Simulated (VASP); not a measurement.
# Tm2N (P1) in VASP: relaxation of cell and atoms with PBE

Aim: the relaxation of cell and atoms of Tm2N with PBE.

Everything below comes from runs of VASP 6.6.1. Logs are shortened: lines on timing, memory, paths and dates and some standing lists are left out, and cuts for length are marked.

## Step 1: The cell of the first run

The typed cell holds 6 atoms: a = 3.306 Å, b = 3.202 Å, c = 14.644 Å, α = 91.30°, β = 90.93°, γ = 89.62°.

## Step 2: Relaxation of cell and atoms, PBE

File INCAR:

```
SYSTEM = Tm2N
ALGO = Normal
EDIFF = 1E-7
EDIFFG = -0.025
ENCUT = 600
GGA = PE
GGA_COMPAT = .False.
IBRION = 2
ISIF = 3
ISMEAR = 0
LASPH = .True.
LCHARG = .False.
LMAXMIX = 6
LREAL = .False.
LWAVE = .False.
NELM = 200
NELMIN = 4
NSW = 80
PREC = Accurate
SIGMA = 0.2
```

File KPOINTS:

```
k-points
0
Gamma
  6 6 2
  0 0 0
```

File POSCAR:

```
Tm2N
1.0
    3.3062866699      0.0106290342     -0.0262522881
    0.0106290342      3.2019269138     -0.0362490153
   -0.1199234688     -0.1655896674     14.6423324780
Tm N
4 2
Direct
    0.0169824182     -0.0407296003      0.0031507642
    0.0134332155      0.0148128444      0.5019954450
    0.9506405206      0.0120366058      0.2408551398
   -0.0083933450      1.0131123098      0.7511206850
    0.5372053076      0.4854035256      0.0055422260
    0.4901318830      0.5153643147      0.4973357400
```

Potentials or basis: VASP PAW PBE potentials, release 64 (Tm_3, N), 4f in core.

The run is started by

```console
cat potpaw_PBE.64/Tm_3/POTCAR potpaw_PBE.64/N/POTCAR > POTCAR
mpirun -np 1 vasp_std > vasp.out
```

OUTCAR:

```text
SYSTEM = Tm2N
   EDIFF = 1E-7
   EDIFFG = -0.025
   ENCUT = 600
   GGA = PE
   IBRION = 2
   ISIF = 3
   ISMEAR = 0
   LASPH = .True.
   LREAL = .False.
   NELM = 200
   NELMIN = 4
   NSW = 80
   PREC = Accurate

 ion  position               nearest neighbor table
   1  0.017  0.959  0.003-   5 2.20   5 2.29   5 2.31   5 2.41   3 3.49   4 3.70
   2  0.013  0.015  0.502-   6 2.24   6 2.26   6 2.35   6 2.36   4 3.65
   3  0.951  0.012  0.241-   1 3.49
   4  0.992  0.013  0.751-   2 3.65   1 3.70
   5  0.537  0.485  0.006-   1 2.20   1 2.29   1 2.31   1 2.41
   6  0.490  0.515  0.497-   2 2.24   2 2.26   2 2.35   2 2.36

  LATTYP: Found a triclinic cell.
 ALAT       =    14.6437598305
 B/A-ratio  =     0.2186699162
 C/A-ratio  =     0.2257895523
 COS(alpha) =     0.0066235554
 COS(beta)  =     0.0161644885
 COS(gamma) =     0.0226533711

  Lattice vectors:

 A1 = (   0.1199234688,   0.1655896674, -14.6423324780)
 A2 = (   0.0106290342,   3.2019269138,  -0.0362490153)
 A3 = (   3.3062866699,   0.0106290342,  -0.0262522881)

Analysis of symmetry for initial positions (statically):
=====================================================================
 Subroutine PRICEL returns:
 Original cell was already a primitive cell.

 Routine SETGRP: Setting up the symmetry group for a
 triclinic supercell.

 Subroutine GETGRP returns: Found  1 space group operations
 (whereof  1 operations were pure point group operations)
 out of a pool of  2 trial point group operations.

The static configuration has the point symmetry C_1 .

Analysis of symmetry for dynamics (positions and initial velocities):
=====================================================================
 Subroutine PRICEL returns:
 Original cell was already a primitive cell.

 Routine SETGRP: Setting up the symmetry group for a
 triclinic supercell.

 Subroutine GETGRP returns: Found  1 space group operations
 (whereof  1 operations were pure point group operations)
 out of a pool of  2 trial point group operations.

The dynamic configuration has the point symmetry C_1 .

 Subroutine INISYM returns: Found  1 space group operations
 (whereof  1 operations are pure point group operations),
 and found     1 'primitive' translations

----------------------------------------------------------------------------------------

                                     Primitive cell

  volume of cell :     154.9794

[... 88 lines left out ...]
   ISTART =      0    job   : 0-new  1-cont  2-samecut
   ICHARG =      2    charge: 1-file 2-atom 10-const
   ISPIN  =      1    spin polarized calculation?
   LNONCOLLINEAR =      F non collinear calculations
   LSORBIT =      F    spin-orbit coupling
   LASPH  =      T    aspherical Exc in radial PAW
   ENCUT  =  600.0 eV  44.10 Ry    6.64 a.u.   6.60  6.40 29.25*2*pi/ulx,y,z
   NELM   =    200;   NELMIN=  4; NELMDL= -5     # of ELM steps
   EDIFF  = 0.1E-06   stopping-criterion for ELM
   LREAL  =      F    real-space projection
   EDIFFG = -.3E-01   stopping-criterion for IOM
   NSW    =     80    number of steps for IOM
   IBRION =      2    ionic relax: 0-MD 1-quasi-New 2-CG
   NFREE  =      1    steps in history (QN), initial steepest desc. (CG)
   ISIF   =      3    stress and relaxation
   ISYM   =      2    0-nonsym 1-usesym 2-fastsym
   POTIM  = 0.5000    time-step for ionic-motion
   TEBEG  =    0.0;   TEEND  =   0.0 temperature during run
   PSTRESS=    0.0 pullay stress
   NELECT =      46.0000    total number of electrons
   NUPDOWN=      -1.0000    fix difference up-down
   EMIN   =  10.00;   EMAX   =-10.00  energy-range for DOS
   EFERMI =   0.00;   METHOD = LEGACY
   ISMEAR =     0;   SIGMA  =   0.20  broadening in eV -4-tet -1-fermi 0-gaus
   EFERMI_NEDOS =   21; number of points for ismear=-14 and -15
   IALGO  =     38    algorithm
   IMIX   =      4    mixing-type and parameters
     AMIX     =   0.40;   BMIX     =  1.00
     AMIX_MAG =   1.60;   BMIX_MAG =  1.00
  volume/ion in A,a.u.               =      25.83       174.31
  Fermi-wavevector in a.u.,A,eV,Ry     =   1.092034  2.063645 16.225465  1.192538
  Thomas-Fermi vector in A             =   2.228291
   LORBIT       =      0    0 simple, 1 ext, 2 COOP (PROOUT), +10 PAW based schemes
   GGA     = PE    functional components
   LHFCALC =     F    Hartree Fock is set to
   AEXX    =    0.0000 exact exchange contribution
   IVDW    =     0    specifies the selected vdW correction
   LEPSILON=     F    determine dielectric tensor
   LRPA    =     F    only Hartree local field effects (RPA)
 conjugate gradient relaxation of ions
 non-spin polarized calculation
 Gauss-broadening in eV      SIGMA  =   0.20
  energy-cutoff  :      600.00
  volume of cell :      154.98
 maximum number of plane-waves:      5216
 NGX is ok and might be reduce to    28
   NGX = 13   NGY = 13   NGZ = 59

--------------------------------------- Ionic step        1  -------------------------------------------

 number of electron      46.0000001 magnetization

 Free energy of the ion-electron system (eV)
  ---------------------------------------------------
  ext. energy  EPLUGINS =         0.00000000
  ---------------------------------------------------
  free energy    TOTEN  =       -35.64181315 eV

  energy without entropy =      -35.54807602  energy(sigma->0) =      -35.59494458

------------------------ aborting loop because EDIFF is reached ----------------------------------------

  FORCE on cell =-STRESS in cart. coord.  units (eV):
  Direction    XX          YY          ZZ          XY          YZ          ZX
  --------------------------------------------------------------------------------------
  -------------------------------------------------------------------------------------
  Total       -3.3264183      2.0166411      0.1416911     -0.0995600     -0.3976814     -0.5317477
  in kB      -34.3885207     20.8480405      1.4648031     -1.0292520     -4.1112316     -5.4972090
  external PRESSURE =      -4.0252257 kB  Pullay stress =       0.0000000 kB
[... 1560 lines left out ...]
     26       3.6926      0.00001
     27       4.9764      0.00000

 [... further k-points ...]

[... ionic steps 4 to 45 ...]

--------------------------------------- Ionic step       46  -------------------------------------------

 number of electron      46.0000002 magnetization

------------------------ aborting loop because EDIFF is reached ----------------------------------------
[... 75 lines left out ...]
--------------------------------------- Ionic step       48  -------------------------------------------

 number of electron      46.0000003 magnetization

 Free energy of the ion-electron system (eV)
  ---------------------------------------------------
  ext. energy  EPLUGINS =         0.00000000
  ---------------------------------------------------
  free energy    TOTEN  =       -40.87709620 eV

  energy without entropy =      -40.77946157  energy(sigma->0) =      -40.82827888

 E-fermi :   4.2226     XC(G=0): -10.8252

 val. band max:        4.1848634789   @ k =  -0.0000   0.1667  -0.0000
 cond. band min:       4.2453307583   @ k =   0.5000   0.1667   0.5000
 fundamental gap:      0.0604672794
 Fermi energy:         4.2226324911
[... 753 lines left out ...]
  FREE ENERGIE OF THE ION-ELECTRON SYSTEM (eV)
  ---------------------------------------------------
  free  energy   TOTEN  =       -40.8770961977 eV

  energy  without entropy=      -40.7794615704  energy(sigma->0) =      -40.82827888

 reached required accuracy - stopping structural energy minimisation
```

CONTCAR:

```text
Tm2N
   1.00000000000000
     3.3664821203867183   -0.0773539309020588   -0.8151014708895472
    -0.1296476862102807    3.3725724415527658   -0.7769075622402621
    -4.2354669101591425   -4.4201642814595195   12.0914062315661965
  Tm              N
     4     2
Direct
     0.9998020418430857    0.9990635139858691    0.0000173145324007
     0.9995407965267042    0.0007526827551100    0.5000391802231698
     0.9999944919368293    0.0002110222596605    0.2501637020203173
     0.0003380806233682    0.9996161331487685    0.7498825964148434
     0.5007256344595165    0.4990488111301291    0.9998520238105303
     0.4995989545104872    0.5013078367204625    0.5000451829987314

  0.00000000E+00  0.00000000E+00  0.00000000E+00
  0.00000000E+00  0.00000000E+00  0.00000000E+00
  0.00000000E+00  0.00000000E+00  0.00000000E+00
  0.00000000E+00  0.00000000E+00  0.00000000E+00
  0.00000000E+00  0.00000000E+00  0.00000000E+00
  0.00000000E+00  0.00000000E+00  0.00000000E+00
```

Wall time 66 min (1 thread of Intel Xeon 6975P-C (Granite Rapids), shared host); peak memory 0.46 GiB.

Results:

```
Free energy                           : -40.8771 eV
Relaxed volume                        : 18.87 Å³/atom
Relaxed cell                          : a = 3.465 Å, b = 3.463 Å, c = 13.553 Å, α = 120.40°, β = 120.42°, γ = 90.31°
Space group after relaxing (to 0.1 Å) : P4/mmm (No. 123)
Energy gained by relaxing             : 872.5 meV/atom
Ionic steps                           : 48
Pressure after relaxing               : -0.2 GPa
Largest force after relaxing          : 0.016 eV/Å
Band gap on the k mesh                : zero (bands 23 and 24 overlap by 1.18 eV)
```

Forces in eV/Å, atoms in the order of the input:
```
Tm   0.009  0.011 -0.008
Tm   0.008 -0.006 -0.002
Tm   0.000  0.000 -0.012
Tm  -0.010  0.005  0.010
N   -0.008  0.002  0.014
N    0.001 -0.010 -0.001
```

The path:
| step | energy change (eV) | largest force (eV/Å) | pressure (GPa) | volume (Å³) |
| --- | --- | --- | --- | --- |
| 1 | 0.0000 | 0.6608 | -0.40 | 154.98 |
| 3 | -0.0944 | 0.4173 | 0.35 | 153.46 |
| 5 | -0.1636 | 0.3824 | -0.84 | 155.25 |
| 7 | -0.3147 | 0.8810 | 0.66 | 151.38 |
| 9 | -0.4575 | 2.3576 | 3.28 | 144.61 |
| 11 | -0.5089 | 2.5661 | 3.33 | 143.85 |
| 13 | -0.6648 | 3.5223 | 3.74 | 140.33 |
| 15 | -0.6804 | 4.3412 | 4.36 | 137.75 |
| 17 | -1.2063 | 3.7088 | 1.65 | 134.89 |
| 19 | -1.3138 | 3.6864 | 0.91 | 131.84 |
| 21 | -2.1636 | 1.9263 | -2.73 | 132.81 |
| 23 | -2.7713 | 1.4291 | -6.67 | 134.22 |
| 25 | -3.6699 | 1.1579 | 3.04 | 116.04 |
| 27 | -3.9576 | 1.3203 | 5.51 | 112.19 |
| 29 | -4.4938 | 2.0864 | 1.68 | 115.27 |
| 31 | -4.6185 | 1.4762 | -2.71 | 120.28 |
| 33 | -4.9656 | 0.8797 | 1.16 | 113.39 |
| 35 | -5.1178 | 0.7773 | -2.11 | 115.88 |
| 37 | -5.1692 | 0.6338 | 0.32 | 113.06 |
| 39 | -5.2221 | 0.2010 | -0.43 | 113.50 |
| 41 | -5.2283 | 0.1339 | 0.54 | 112.51 |
| 43 | -5.2319 | 0.0708 | -0.12 | 113.25 |
| 45 | -5.2341 | 0.0500 | 0.00 | 113.04 |
| 47 | -5.2350 | 0.0294 | 0.09 | 112.96 |
| 48 | -5.2353 | 0.0159 | -0.17 | 113.24 |

Final structure:
```xyz
6
Lattice="3.3665 -0.0774 -0.8151 -0.1296 3.3726 -0.7769 -4.2355 -4.4202 12.0914" Properties=species:S:1:pos:R:3 pbc="T T T"
Tm    3.2362    3.2920   -1.5909
Tm    1.2469   -2.2850    5.2309
Tm    2.3069   -1.1824    2.2096
Tm   -3.3046    0.0566    8.2903
N    -2.6139   -2.7752   11.2938
N    -0.5010   -0.5582    5.2496
```

Caveat: the volume moved by over 15 % at a fixed basis, so the end points are rough; spin-orbit coupling is left out, which moves the levels of the heavy elements; the 4f electrons are frozen in the core, so they carry no moment and show no levels; the run has no spin polarisation. Spin polarisation is off, so any magnetic state and its effect on volume and gap are missing.

The gap in the log of VASP goes by the Fermi energy; the results here count the filled bands.